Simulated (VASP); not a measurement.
# Nb (Im-3m) in VASP: single point with PBEsol

Aim: the single point of Nb with PBEsol.

Program: VASP 6.6.1. These are calculated values, not measurements. Logs are shortened: lines on timing, memory, paths and dates and some standing lists are left out, and cuts for length are marked.

### Step 1. The cell of the first run

Symmetry: Im-3m, No. 229, cubic system. The conventional cell has a = 3.272 Å, b = 3.272 Å, c = 3.272 Å, α = 90.00°, β = 90.00°, γ = 90.00°. Within 3.7 Å of Nb (site symmetry m-3m) lie 14 Nb at 2.83 to 3.27 Å.

### Step 2. Single point, PBEsol

INCAR reads:

```
SYSTEM = Nb
ALGO = Normal
EDIFF = 1E-6
ENCUT = 500
GGA = PS
GGA_COMPAT = .False.
ISIF = 2
ISMEAR = 0
LASPH = .True.
LCHARG = .False.
LREAL = .False.
LWAVE = .False.
NBANDS = 12
NELM = 120
PREC = Accurate
SIGMA = 0.1
```

KPOINTS reads:

```
k-points
0
Gamma
  18 18 18
  0 0 0
```

POSCAR reads:

```
Nb
1.0
   -1.6362123546      1.6362123546      1.6362123546
    1.6362123546     -1.6362123546      1.6362123546
    1.6362123546      1.6362123546     -1.6362123546
Nb
1
Direct
    0.0000000000      0.0000000000      0.0000000000
```

Potentials or basis: VASP PAW PBE potentials, release 64 (Nb_sv).

On the command line:

```bash
$ cat potpaw_PBE.64/Nb_sv/POTCAR > POTCAR
$ mpirun -np 1 vasp_std > vasp.out
```

OUTCAR:

```text
SYSTEM = Nb
   EDIFF = 1E-6
   ENCUT = 500
   GGA = PS
   ISIF = 2
   ISMEAR = 0
   LASPH = .True.
   LREAL = .False.
   NELM = 120
   PREC = Accurate

 ion  position               nearest neighbor table
   1  0.000  0.000  0.000-

  LATTYP: Found a body centered cubic cell.
 ALAT       =     3.2724247092

  Lattice vectors:

 A1 = (  -1.6362123546,   1.6362123546,   1.6362123546)
 A2 = (   1.6362123546,  -1.6362123546,   1.6362123546)
 A3 = (   1.6362123546,   1.6362123546,  -1.6362123546)

Analysis of symmetry for initial positions (statically):
=====================================================================
 Subroutine PRICEL returns:
 Original cell was already a primitive cell.

 Routine SETGRP: Setting up the symmetry group for a
 body centered cubic supercell.

 Subroutine GETGRP returns: Found 48 space group operations
 (whereof 48 operations were pure point group operations)
 out of a pool of 48 trial point group operations.

The static configuration has the point symmetry O_h .

Analysis of symmetry for dynamics (positions and initial velocities):
=====================================================================
 Subroutine PRICEL returns:
 Original cell was already a primitive cell.

 Routine SETGRP: Setting up the symmetry group for a
 body centered cubic supercell.

 Subroutine GETGRP returns: Found 48 space group operations
 (whereof 48 operations were pure point group operations)
 out of a pool of 48 trial point group operations.

The dynamic configuration has the point symmetry O_h .

 Subroutine INISYM returns: Found 48 space group operations
 (whereof 48 operations are pure point group operations),
 and found     1 'primitive' translations

----------------------------------------------------------------------------------------

                                     Primitive cell

  volume of cell :      17.5218

  direct lattice vectors                    reciprocal lattice vectors
    -1.636212355  1.636212355  1.636212355     0.000000000  0.305583807  0.305583807
     1.636212355 -1.636212355  1.636212355     0.305583807  0.000000000  0.305583807
     1.636212355  1.636212355 -1.636212355     0.305583807  0.305583807  0.000000000

  length of vectors
     2.834002930  2.834002930  2.834002930     0.432160764  0.432160764  0.432160764

[... 84 lines left out ...]
   ISIF   =      2    stress and relaxation
   ISYM   =      2    0-nonsym 1-usesym 2-fastsym
   POTIM  = 0.5000    time-step for ionic-motion
   TEBEG  =    0.0;   TEEND  =   0.0 temperature during run
   PSTRESS=    0.0 pullay stress
   NELECT =      13.0000    total number of electrons
   NUPDOWN=      -1.0000    fix difference up-down
   EMIN   =  10.00;   EMAX   =-10.00  energy-range for DOS
   EFERMI =   0.00;   METHOD = LEGACY
   ISMEAR =     0;   SIGMA  =   0.10  broadening in eV -4-tet -1-fermi 0-gaus
   EFERMI_NEDOS =   21; number of points for ismear=-14 and -15
   IALGO  =     38    algorithm
   IMIX   =      4    mixing-type and parameters
     AMIX     =   0.40;   BMIX     =  1.00
     AMIX_MAG =   1.60;   BMIX_MAG =  1.00
  volume/ion in A,a.u.               =      17.52       118.24
  Fermi-wavevector in a.u.,A,eV,Ry     =   1.482050  2.800669 29.884832  2.196473
  Thomas-Fermi vector in A             =   2.595885
   LORBIT       =      0    0 simple, 1 ext, 2 COOP (PROOUT), +10 PAW based schemes
   GGA     = PS    functional components
   LHFCALC =     F    Hartree Fock is set to
   AEXX    =    0.0000 exact exchange contribution
   IVDW    =     0    specifies the selected vdW correction
   LEPSILON=     F    determine dielectric tensor
   LRPA    =     F    only Hartree local field effects (RPA)
 non-spin polarized calculation
 Gauss-broadening in eV      SIGMA  =   0.10
  energy-cutoff  :      500.00
  volume of cell :       17.52
 maximum number of plane-waves:       466
 NGX is ok and might be reduce to    24

 number of electron      13.0000001 magnetization

 Free energy of the ion-electron system (eV)
  ---------------------------------------------------
  ext. energy  EPLUGINS =         0.00000000
  ---------------------------------------------------
  free energy    TOTEN  =       -10.95523283 eV

  energy without entropy =      -10.94736554  energy(sigma->0) =      -10.95129918

 E-fermi :  11.4170     XC(G=0): -12.7733

 val. band max:       11.4146541518   @ k =   0.2778   0.1111   0.0556
 cond. band min:      11.4187300734   @ k =   0.3333   0.1667   0.1667
 fundamental gap:      0.0040759216
 Fermi energy:        11.4169741226

 k-point     1 :       0.0000    0.0000    0.0000
  band No.  band energies     occupation
      1     -42.8045      2.00000
      2     -18.0577      2.00000
      3     -18.0577      2.00000
      4     -18.0577      2.00000
      5       5.4114      2.00000
      6      11.7891      0.00000
      7      11.7891      0.00000
      8      11.7891      0.00000
      9      14.7922      0.00000
     10      14.7922      0.00000
     11      25.7200      0.00000
     12      25.7200      0.00000
[... 331 lines left out ...]
 k-point    24 :       0.3889    0.1111    0.0000
  band No.  band energies     occupation
      1     -42.5278      2.00000
      2     -19.4563      2.00000
      3     -18.5691      2.00000
      4     -18.1373      2.00000
      5       7.9813      2.00000
      6       9.8266      2.00000
      7      12.6242      0.00000
      8      14.6898      0.00000
      9      15.8245      0.00000
     10      18.4316      0.00000
     11      23.6484      0.00000
     12      24.2245      0.00000

 [... further k-points ...]

------------------------ aborting loop because EDIFF is reached ----------------------------------------

  FORCE on cell =-STRESS in cart. coord.  units (eV):
  Direction    XX          YY          ZZ          XY          YZ          ZX
  --------------------------------------------------------------------------------------
  -------------------------------------------------------------------------------------
  Total       -0.0394108     -0.0394108     -0.0394108      0.0000000      0.0000000     -0.0000000
  in kB       -3.6036872     -3.6036872     -3.6036872      0.0000000      0.0000000     -0.0000000
  external PRESSURE =      -3.6036872 kB  Pullay stress =       0.0000000 kB

 VOLUME and BASIS-vectors are now :
 -----------------------------------------------------------------------------
  energy-cutoff  :      500.00
  volume of cell :       17.52
      direct lattice vectors                 reciprocal lattice vectors
    -1.636212355  1.636212355  1.636212355     0.000000000  0.305583807  0.305583807
     1.636212355 -1.636212355  1.636212355     0.305583807  0.000000000  0.305583807
     1.636212355  1.636212355 -1.636212355     0.305583807  0.305583807  0.000000000

 POSITION                                       TOTAL-FORCE (eV/Angst)
 -----------------------------------------------------------------------------------
      0.00000      0.00000      0.00000         0.000000      0.000000      0.000000
 -----------------------------------------------------------------------------------
    total drift:                               -0.000000      0.000000      0.000000

  FREE ENERGIE OF THE ION-ELECTRON SYSTEM (eV)
  ---------------------------------------------------
  free  energy   TOTEN  =       -10.9552328260 eV

  energy  without entropy=      -10.9473655385  energy(sigma->0) =      -10.95129918
```

OSZICAR:

```text
N       E                     dE             d eps       ncg     rms          rms(c)
DAV:   1     0.113743819060E+03    0.11374E+03   -0.71924E+03  4720   0.105E+03
DAV:   2    -0.683103012016E+01   -0.12057E+03   -0.11614E+03  5104   0.385E+02
DAV:   3    -0.111722187835E+02   -0.43412E+01   -0.41603E+01  6732   0.640E+01
DAV:   4    -0.114182274529E+02   -0.24601E+00   -0.24457E+00  6484   0.138E+01
DAV:   5    -0.114280942507E+02   -0.98668E-02   -0.98639E-02  6828   0.226E+00    0.768E+00
DAV:   6    -0.110031094458E+02    0.42498E+00   -0.62481E-01  7504   0.992E+00    0.270E+00
DAV:   7    -0.109509048740E+02    0.52205E-01   -0.18794E-01  7732   0.535E+00    0.948E-01
DAV:   8    -0.109551794611E+02   -0.42746E-02   -0.12483E-02  5496   0.145E+00    0.449E-02
DAV:   9    -0.109552226501E+02   -0.43189E-04   -0.90733E-04  7564   0.291E-01    0.381E-02
DAV:  10    -0.109552368327E+02   -0.14183E-04   -0.20602E-05  5640   0.540E-02    0.153E-02
DAV:  11    -0.109552329848E+02    0.38479E-05   -0.57827E-06  6104   0.409E-02    0.304E-03
DAV:  12    -0.109552328260E+02    0.15882E-06   -0.23066E-07  3240   0.650E-03
   1 F= -.10955233E+02 E0= -.10951299E+02  d E =-.786729E-02
```

Run time: 41 s. Hardware: 1 thread of AMD EPYC (Zen 3), shared host; peak memory 0.14 GiB.

Results:

```yaml
Free_energy: -10.9552 eV
Pressure: -0.4 GPa
Band_gap_on_the_k_mesh: zero (an odd number of electrons rules out a gap without spin polarisation)
```

Caveat: the PAW data sets were made with another functional, which shifts forces and pressure a little.
